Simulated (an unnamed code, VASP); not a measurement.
## SnO2: VASP beside the unnamed code

```
Sn O
1.0
    -1.98565    1.98565    5.09220
     1.98565   -1.98565    5.09220
     1.98565    1.98565   -5.09220
Sn O
2 4
Direct
  0.00000 0.00000 0.00000
  0.75000 0.25000 0.50000
  0.79701 0.79701 0.00000
  0.20299 0.20299 0.00000
  0.95299 0.45299 0.50000
  0.54701 0.04701 0.50000
```

Alike in both runs: functional LDA; k mesh 10 × 10 × 10; occupations gaussian, width 0.02 eV; no spin polarisation.

The unnamed code relaxed the structure, and its values are those at the end. VASP's run is a single point on that final structure, the one shown.

|  | VASP | unnamed code |
| --- | --- | --- |
| version | VASP 6.6.1 | unnamed code |
| potentials or method | VASP PAW LDA potentials, release 64 (Sn_d, O), cutoff 520 eV | scalar-relativistic, plane waves, PAW |
| valence electrons in the cell | 52 | 52 |

VASP gave:

```
gap on the k mesh at the Fermi level (eV) : 1.76
least direct gap on the mesh (eV)         : 2.16
pressure (GPa)                            : 0.9
rms of the force components (eV/Å)        : 0.016
```

Task: Which values does the unnamed code return?

Result: gap on the k mesh at the Fermi level (eV): 1.73; least direct gap on the mesh (eV): 2.13; pressure (GPa): 0.0; rms of the force components (eV/Å): 0.002.

LDA's correlation is that of Perdew and Zunger in VASP and of Perdew and Wang (1992) in the unnamed code.

Cost of the runs:

|  | VASP | unnamed code |
| --- | --- | --- |
| wall time | not given | 52 s |
| run on | 1 core | 1 thread |
| processor | AMD EPYC 7R13 (Zen 3) | virtual AMD Turin (Zen 5) |
| launch command | `mpirun -np 1 vasp_std > vasp.out` | `dft run input.yaml --threads 1 --pin off --max-ram 2560MiB --backend cpu --events-out ev --progress --plain --runs-dir out` |

Each run was timed once on a shared host, so it is rough. The unnamed code's time covers its whole relaxation, of 4 steps. The unnamed code was a development build.
